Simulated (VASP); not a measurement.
## PtS2: single point with LDA

System: PtS2, a slab with vacuum.

```
S Pt
1.0
     3.53900    0.00000    0.00000
    -1.76950    3.06486    0.00000
     0.00000    0.00000   23.34000
S Pt
2 1
Direct
  0.00000 0.00000 0.57253
  0.33333 0.66667 0.67520
  0.66667 0.33333 0.62388
```

```json
{"Program": "VASP 6.6.1", "Task": "single point", "Functional": "LDA", "Potentials or basis": "VASP PAW LDA potentials, release 64 (S, Pt)", "Cutoff": "400 eV", "k mesh": "12 × 12 × 1", "Occupations": "gaussian, width 0.04 eV", "Spin": "no spin polarisation", "Dipole correction": "yes", "Further INCAR settings": "ALGO = Normal; EDIFF = 1e-06; NBANDS = 18; NELMDL = -8"}
```

```
Largest force          : 0.018 eV/Å
Band gap on the k mesh : 1.73 eV (least direct gap 1.89 eV)
```

Forces in eV/Å, atoms in the order of the input:
```
S    0.000  0.000  0.018
S    0.000  0.000 -0.011
Pt   0.000  0.000 -0.007
```

Levels at points of the mesh, in eV from the valence-band top:
| k point | band 8 | band 9 | band 10 | band 11 | band 12 | band 13 | band 14 | band 15 |
| --- | --- | --- | --- | --- | --- | --- | --- | --- |
| (0.00, 0.00, 0.00) | -0.77 | -0.75 | -0.33 | -0.33 | 3.33 | 3.33 | 5.47 | 5.69 |
| (0.50, 0.00, 0.00) | -2.29 | -2.20 | -1.77 | -1.44 | 2.88 | 3.09 | 5.50 | 6.59 |

It took 51 s on 1 thread of Intel Xeon 8481C, on a shared host, peak memory 0.25 GiB.

Caveat: spin-orbit coupling is left out, which moves the levels of the heavy elements.
